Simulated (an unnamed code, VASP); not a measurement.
## C: VASP beside the unnamed code

The input POSCAR:

```
C
1.0
    0.0000000000      1.8157266254      1.7726397714
    1.8157266254      0.0000000000      1.7726397714
    1.8157266254      1.8157266254      0.0000000000
C
2
Direct
    0.0000000000      0.0000000000      0.0000000000
    0.2500000000      0.2500000000      0.2500000000
```

The input INCAR.step1:

```
PREC = Accurate ; ENCUT = 520
EDIFF = 1E-5 ; ISMEAR = 0
SIGMA = 0.01 ; LREAL = F
LASPH = T ; NELM = 60
ALGO = Normal ; ISIF = 2
LWAVE = T ; LCHARG = F
GGA = PE ; NBANDS = 11
```

The input INCAR.step2:

```
PREC = Accurate ; ENCUT = 520
EDIFF = 1E-7 ; ISMEAR = 0
SIGMA = 0.01 ; LREAL = F
LASPH = T ; NELM = 60
ALGO = Normal ; ISIF = 2
LWAVE = F ; LCHARG = F
GGA = PE ; LHFCALC = T
HFSCREEN = 0.2079 ; PRECFOCK = Normal
ISTART = 1 ; NBANDS = 11
```

File KPOINTS:

```
Automatic mesh
0
Gamma
  8 8 8
```

Input for the unnamed code:

```yaml
crystal:
  lattice:
    - [0.0, 1.8157266254, 1.7726397714]
    - [1.8157266254, 0.0, 1.7726397714]
    - [1.8157266254, 1.8157266254, 0.0]
  atoms:
    - { symbol: C, position: [0.0, 0.0, 0.0] }
    - { symbol: C, position: [0.25, 0.25, 0.25] }
kpoints:
  mp_grid: { grid: [8, 8, 8] }
  band_path:
    path:
      - [0.0, 0.0, 0.0]
      - [0.5, 0.0, 0.5]
      - [0.625, 0.25, 0.625]
      - [0.375, 0.375, 0.75]
      - [0.5, 0.5, 0.5]
      - [0.5, 0.25, 0.75]
      - [-0.00217, -0.00217, 0.0]
      - [0.365885, 0.365885, 0.0]
    npoints: 1
hamiltonian:
  xc: hse06
scf:
  occupations: { method: fixed }
  n_extra_bands: 4
output:
  forces: true
  stress: true
  eigenvalues: true
  write_density: true
  write_potential: true
  elf: true
  volumetric_format: npy
```

Change from the starting cell: epitaxial_xy strain +2.0%.

Alike in both runs: task single point; functional HSE06; k mesh 8 × 8 × 8; no spin polarisation.

|  | VASP | unnamed code |
| --- | --- | --- |
| version | VASP 6.6.1 | unnamed code |
| potentials or method | VASP PAW PBE potentials, release 64 (C) | plane waves, PAW |
| plane-wave cutoff (eV) | 520 | 420 |
| occupations | gaussian, width 0.01 eV | fixed |
| valence electrons in the cell | 8 | 8 |

```tsv
	VASP	unnamed code	unnamed code less VASP
gap on the k mesh at the Fermi level (eV)	4.58	4.59	+0.011
pressure (GPa)	-19.9	-20.6	-0.73
traceless stress, the component that is largest in VASP (GPa)	14.82	14.85	+0.026
```

The unnamed code's warnings: stress exchange threshold loose, stress scf threshold loose.

Run times:

- unnamed code: 19 s of wall time on 1 NVIDIA H100 GPU, with 2 threads of an AMD EPYC 7R13 (Zen 3).

Each run was timed once on a shared host, so it is rough. A time includes anything else that the run computed. The unnamed code was a development build.
